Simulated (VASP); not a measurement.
# Cl (Fd-3m) in VASP: a series of runs

The runs below take Cl through electric field gradients, with PBE.

All numbers are computed with VASP 6.6.1; they aren't measurements. Logs are shortened: lines on timing, memory, paths and dates and some standing lists are left out, and cuts for length are marked.

**1. The cell of the first run**

It takes space group Fd-3m (No. 227, cubic). Conventional cell: a = 6.472 Å, b = 6.472 Å, c = 6.472 Å, α = 90.00°, β = 90.00°, γ = 90.00°. Within 3.7 Å of Cl (site symmetry -43m) lie 4 Cl at 2.80 Å.

**2. Electric field gradients, PBE**

File INCAR:

```
  PREC = Accurate
  ENCUT = 520
  EDIFF = 1E-8
  ISMEAR = -1
  SIGMA = 0.08
  LREAL = F
  LASPH = T
  NELM = 100
  ALGO = Normal
  ISIF = 2
  LWAVE = F
  LCHARG = F
  GGA = PE
  LEFG = T
  NBANDS = 14
```

File KPOINTS:

```
regular mesh
0
Gamma
  14 14 14
```

File POSCAR:

```
Cl
1.0
    0.0000000000      3.2358498239      3.2358498239
    3.2358498239      0.0000000000      3.2358498239
    3.2358498239      3.2358498239      0.0000000000
Cl
2
Direct
    0.0000000000      0.0000000000      0.0000000000
    0.2500000000      0.2500000000      0.2500000000
```

Potentials or basis: VASP PAW PBE potentials, release 64 (Cl).

Launch:

```console
> cat potpaw_PBE.64/Cl/POTCAR > POTCAR
> mpirun -np 1 vasp_std > vasp.out
```

OUTCAR:

```text
PREC = Accurate
   ENCUT = 520
   EDIFF = 1E-8
   ISMEAR = -1
   LREAL = F
   LASPH = T
   NELM = 100
   ISIF = 2
   GGA = PE

 ion  position               nearest neighbor table
   1  0.000  0.000  0.000-
   2  0.250  0.250  0.250-

  LATTYP: Found a face centered cubic cell.
 ALAT       =     6.4716996478

  Lattice vectors:

 A1 = (   0.0000000000,   3.2358498239,   3.2358498239)
 A2 = (   3.2358498239,   0.0000000000,   3.2358498239)
 A3 = (   3.2358498239,   3.2358498239,   0.0000000000)

Analysis of symmetry for initial positions (statically):
=====================================================================
 Subroutine PRICEL returns:
 Original cell was already a primitive cell.

 Routine SETGRP: Setting up the symmetry group for a
 face centered cubic supercell.

 Subroutine GETGRP returns: Found 48 space group operations
 (whereof 24 operations were pure point group operations)
 out of a pool of 48 trial point group operations.

The static configuration has the point symmetry T_d .
 The point group associated with its full space group is O_h .

Analysis of symmetry for dynamics (positions and initial velocities):
=====================================================================
 Subroutine PRICEL returns:
 Original cell was already a primitive cell.

 Routine SETGRP: Setting up the symmetry group for a
 face centered cubic supercell.

 Subroutine GETGRP returns: Found 48 space group operations
 (whereof 24 operations were pure point group operations)
 out of a pool of 48 trial point group operations.

The dynamic configuration has the point symmetry T_d .
 The point group associated with its full space group is O_h .

 Subroutine INISYM returns: Found 48 space group operations
 (whereof 24 operations are pure point group operations),
 and found     1 'primitive' translations

----------------------------------------------------------------------------------------

                                     Primitive cell

  volume of cell :      67.7634

  direct lattice vectors                    reciprocal lattice vectors
     0.000000000  3.235849824  3.235849824    -0.154518914  0.154518914  0.154518914
     3.235849824  0.000000000  3.235849824     0.154518914 -0.154518914  0.154518914
     3.235849824  3.235849824  0.000000000     0.154518914  0.154518914 -0.154518914
[... 136 lines left out ...]
 fundamental gap:      0.0091883105
 Fermi energy:        -1.3510369921

 k-point     1 :       0.0000    0.0000    0.0000
  band No.  band energies     occupation
      1     -16.3931      2.00000
      2     -14.0289      2.00000
      3      -4.0096      2.00000
      4      -4.0096      2.00000
      5      -4.0096      2.00000
      6      -2.1771      1.99993
      7      -2.1771      1.99993
      8      -2.1771      1.99993
      9       5.0932      0.00000
     10       9.2638      0.00000
     11       9.2638      0.00000
     12      10.7843      0.00000
     13      10.7843      0.00000
     14      10.7843      0.00000
[... 377 lines left out ...]
      1     -16.1304      2.00000
      2     -14.3913      2.00000
      3      -4.4613      2.00000
      4      -4.3951      2.00000
      5      -3.8403      2.00000
      6      -2.3272      1.99999
      7      -1.6689      1.96305
      8      -1.6303      1.94083
      9       6.3125      0.00000
     10       7.8160      0.00000
     11       9.5127      0.00000
     12      10.7265      0.00000
     13      11.2178      0.00000
     14      11.6434      0.00000

 [... further k-points ...]

------------------------ aborting loop because EDIFF is reached ----------------------------------------

  FORCE on cell =-STRESS in cart. coord.  units (eV):
  Direction    XX          YY          ZZ          XY          YZ          ZX
  --------------------------------------------------------------------------------------
  -------------------------------------------------------------------------------------
  Total       -0.0210735     -0.0210735     -0.0210735      0.0000000     -0.0000000      0.0000000
  in kB       -0.4982564     -0.4982564     -0.4982564      0.0000000     -0.0000000      0.0000000
  external PRESSURE =      -0.4982564 kB  Pullay stress =       0.0000000 kB

 VOLUME and BASIS-vectors are now :
 -----------------------------------------------------------------------------
  energy-cutoff  :      520.00
  volume of cell :       67.76
      direct lattice vectors                 reciprocal lattice vectors
     0.000000000  3.235849824  3.235849824    -0.154518914  0.154518914  0.154518914
     3.235849824  0.000000000  3.235849824     0.154518914 -0.154518914  0.154518914
     3.235849824  3.235849824  0.000000000     0.154518914  0.154518914 -0.154518914

 POSITION                                       TOTAL-FORCE (eV/Angst)
 -----------------------------------------------------------------------------------
      0.00000      0.00000      0.00000         0.000000      0.000000      0.000000
      1.61792      1.61792      1.61792        -0.000000     -0.000000     -0.000000
 -----------------------------------------------------------------------------------
    total drift:                                0.000000      0.000000      0.000000

  FREE ENERGIE OF THE ION-ELECTRON SYSTEM (eV)
  ---------------------------------------------------
  free  energy   TOTEN  =        -2.0313751923 eV

  energy  without entropy=       -1.9244458283  energy(sigma->0) =       -1.97791051

 Electric field gradients (V/A^2)
---------------------------------------------------------------------
 ion       V_xx      V_yy      V_zz      V_xy      V_xz      V_yz
---------------------------------------------------------------------
   1      -0.000     0.000    -0.000    -0.001    -0.001    -0.001
   2      -0.000     0.000    -0.000    -0.001    -0.001    -0.001
---------------------------------------------------------------------

 Electric field gradients after diagonalization (V/A^2)
 (convention: |V_zz| > |V_xx| > |V_yy|)
----------------------------------------------------------------------
 ion       V_xx      V_yy      V_zz     asymmetry (V_yy - V_xx)/ V_zz
----------------------------------------------------------------------
   1       0.001     0.001    -0.001       0.000
   2       0.001     0.001    -0.001       0.000
----------------------------------------------------------------------

           NMR quadrupolar parameters

 Cq : quadrupolar parameter    Cq=e*Q*V_zz/h
 eta: asymmetry parameters     (V_yy - V_xx)/ V_zz
 Q  : nuclear electric quadrupole moment in mb (millibarn)
----------------------------------------------------------------------
 ion       Cq(MHz)       eta       Q (mb)
----------------------------------------------------------------------
   1      -0.000       0.000       1.000
   2      -0.000       0.000       1.000
----------------------------------------------------------------------
```

It took 68 s on 1 thread of Intel Xeon Platinum 8259CL at 2.50GHz (Skylake/Cascade Lake), shared host; peak memory 0.23 GiB.

What came out:

```
Free energy                             : -2.0314 eV
Pressure                                : 0.0 GPa
Band gap on the k mesh                  : zero (bands 7 and 8 overlap by 1.16 eV)
Largest electric field gradient by atom : under 0.05 V/Å² on every atom
```

Levels at points of the mesh, in eV from the Fermi level:
| k point | band 5 | band 6 | band 7 | band 8 | band 9 | band 10 |
| --- | --- | --- | --- | --- | --- | --- |
| (0.00, 0.00, 0.00) | -2.66 | -0.83 | -0.83 | -0.83 | 6.44 | 10.61 |
| (0.50, 0.00, 0.00) | -3.05 | -0.30 | -0.30 | -0.15 | 8.77 | 9.40 |
| (0.50, 0.50, 0.00) | -1.77 | -1.77 | 0.33 | 0.33 | 8.31 | 8.31 |

**3. Electric field gradients, PBE**

File INCAR:

```
SYSTEM = Cl
PREC = Accurate
ENCUT = 520
EDIFF = 1E-8
ISMEAR = -1
SIGMA = 0.08
LREAL = .FALSE.
LASPH = .TRUE.
NELM = 60
ALGO = Normal
ISIF = 2
LWAVE = .FALSE.
LCHARG = .FALSE.
GGA = PE
LEFG = .TRUE.
NBANDS = 14
```

File KPOINTS:

```
regular mesh
0
G
  14 14 14
  0 0 0
```

POSCAR is that of step 2.

Potentials or basis: VASP PAW PBE potentials, release 64 (Cl).

Launch:

```console
> cat potpaw_PBE.64/Cl/POTCAR > POTCAR
> mpirun -np 1 vasp_std > vasp.out
```

OUTCAR:

```text
SYSTEM = Cl
   PREC = Accurate
   ENCUT = 520
   EDIFF = 1E-8
   ISMEAR = -1
   LREAL = .FALSE.
   LASPH = .TRUE.
   NELM = 60
   ISIF = 2
   GGA = PE

 ion  position               nearest neighbor table
   1  0.000  0.000  0.000-
   2  0.250  0.250  0.250-

  LATTYP: Found a face centered cubic cell.
 ALAT       =     6.4716996478

  Lattice vectors:

 A1 = (   0.0000000000,   3.2358498239,   3.2358498239)
 A2 = (   3.2358498239,   0.0000000000,   3.2358498239)
 A3 = (   3.2358498239,   3.2358498239,   0.0000000000)

Analysis of symmetry for initial positions (statically):
=====================================================================
 Subroutine PRICEL returns:
 Original cell was already a primitive cell.

 Routine SETGRP: Setting up the symmetry group for a
 face centered cubic supercell.

 Subroutine GETGRP returns: Found 48 space group operations
 (whereof 24 operations were pure point group operations)
 out of a pool of 48 trial point group operations.

The static configuration has the point symmetry T_d .
 The point group associated with its full space group is O_h .

Analysis of symmetry for dynamics (positions and initial velocities):
=====================================================================
 Subroutine PRICEL returns:
 Original cell was already a primitive cell.

 Routine SETGRP: Setting up the symmetry group for a
 face centered cubic supercell.

 Subroutine GETGRP returns: Found 48 space group operations
 (whereof 24 operations were pure point group operations)
 out of a pool of 48 trial point group operations.

The dynamic configuration has the point symmetry T_d .
[... 553 lines left out ...]
      6      -2.3272      1.99999
      7      -1.6689      1.96305
      8      -1.6303      1.94083
      9       6.3125      0.00000
     10       7.8160      0.00000
     11       9.5127      0.00000
     12      10.7265      0.00000
     13      11.2178      0.00000
     14      11.6434      0.00000

 [... further k-points ...]

------------------------ aborting loop because EDIFF is reached ----------------------------------------

  FORCE on cell =-STRESS in cart. coord.  units (eV):
  Direction    XX          YY          ZZ          XY          YZ          ZX
  --------------------------------------------------------------------------------------
  -------------------------------------------------------------------------------------
  Total       -0.0210735     -0.0210735     -0.0210735      0.0000000     -0.0000000      0.0000000
  in kB       -0.4982564     -0.4982564     -0.4982564      0.0000000     -0.0000000      0.0000000
  external PRESSURE =      -0.4982564 kB  Pullay stress =       0.0000000 kB

 VOLUME and BASIS-vectors are now :
 -----------------------------------------------------------------------------
  energy-cutoff  :      520.00
  volume of cell :       67.76
      direct lattice vectors                 reciprocal lattice vectors
     0.000000000  3.235849824  3.235849824    -0.154518914  0.154518914  0.154518914
     3.235849824  0.000000000  3.235849824     0.154518914 -0.154518914  0.154518914
     3.235849824  3.235849824  0.000000000     0.154518914  0.154518914 -0.154518914

 POSITION                                       TOTAL-FORCE (eV/Angst)
 -----------------------------------------------------------------------------------
      0.00000      0.00000      0.00000         0.000000      0.000000      0.000000
      1.61792      1.61792      1.61792        -0.000000     -0.000000     -0.000000
 -----------------------------------------------------------------------------------
    total drift:                                0.000000      0.000000      0.000000

  FREE ENERGIE OF THE ION-ELECTRON SYSTEM (eV)
  ---------------------------------------------------
  free  energy   TOTEN  =        -2.0313751923 eV

  energy  without entropy=       -1.9244458283  energy(sigma->0) =       -1.97791051

 Electric field gradients (V/A^2)
---------------------------------------------------------------------
 ion       V_xx      V_yy      V_zz      V_xy      V_xz      V_yz
---------------------------------------------------------------------
   1      -0.000     0.000    -0.000    -0.001    -0.001    -0.001
   2      -0.000     0.000    -0.000    -0.001    -0.001    -0.001
---------------------------------------------------------------------

 Electric field gradients after diagonalization (V/A^2)
 (convention: |V_zz| > |V_xx| > |V_yy|)
----------------------------------------------------------------------
 ion       V_xx      V_yy      V_zz     asymmetry (V_yy - V_xx)/ V_zz
----------------------------------------------------------------------
   1       0.001     0.001    -0.001       0.000
   2       0.001     0.001    -0.001       0.000
----------------------------------------------------------------------

           NMR quadrupolar parameters

 Cq : quadrupolar parameter    Cq=e*Q*V_zz/h
 eta: asymmetry parameters     (V_yy - V_xx)/ V_zz
 Q  : nuclear electric quadrupole moment in mb (millibarn)
----------------------------------------------------------------------
 ion       Cq(MHz)       eta       Q (mb)
----------------------------------------------------------------------
   1      -0.000       0.000       1.000
   2      -0.000       0.000       1.000
----------------------------------------------------------------------
```

stdout:

```text
POSCAR found type information on POSCAR Cl
 POSCAR found :  1 types and       2 ions
 scaLAPACK will be used
 LDA part: xc-table for (Slater+PW92), standard interpolation
 POSCAR, INCAR and KPOINTS ok, starting setup
 FFT: planning ... GRIDC
 FFT: planning ... GRID_SOFT
 FFT: planning ... GRID
 WAVECAR not read
 entering main loop
ion   1

ion   2
```

Wall time 66 s (1 thread of Intel Xeon Platinum 8259CL at 2.50GHz (Skylake/Cascade Lake), shared host); peak memory 0.23 GiB.

Results:

```
Free energy                             : -2.0314 eV
Pressure                                : 0.0 GPa
Band gap on the k mesh                  : zero (bands 7 and 8 overlap by 1.16 eV)
Largest electric field gradient by atom : under 0.05 V/Å² on every atom
```

Levels at points of the mesh, in eV from the Fermi level:
```
           k point  band 3  band 4  band 5  band 6  band 7  band 8  band 9  band 10  band 11  band 12
(0.00, 0.00, 0.00)   -2.66   -2.66   -2.66   -0.83   -0.83   -0.83    6.44    10.61    10.61    12.14
(0.50, 0.00, 0.00)   -3.13   -3.05   -3.05   -0.30   -0.30   -0.15    8.77     9.40    10.33    10.33
(0.50, 0.50, 0.00)   -3.48   -3.48   -1.77   -1.77    0.33    0.33    8.31     8.31    12.23    12.23
```

[end of part 1 of 2]
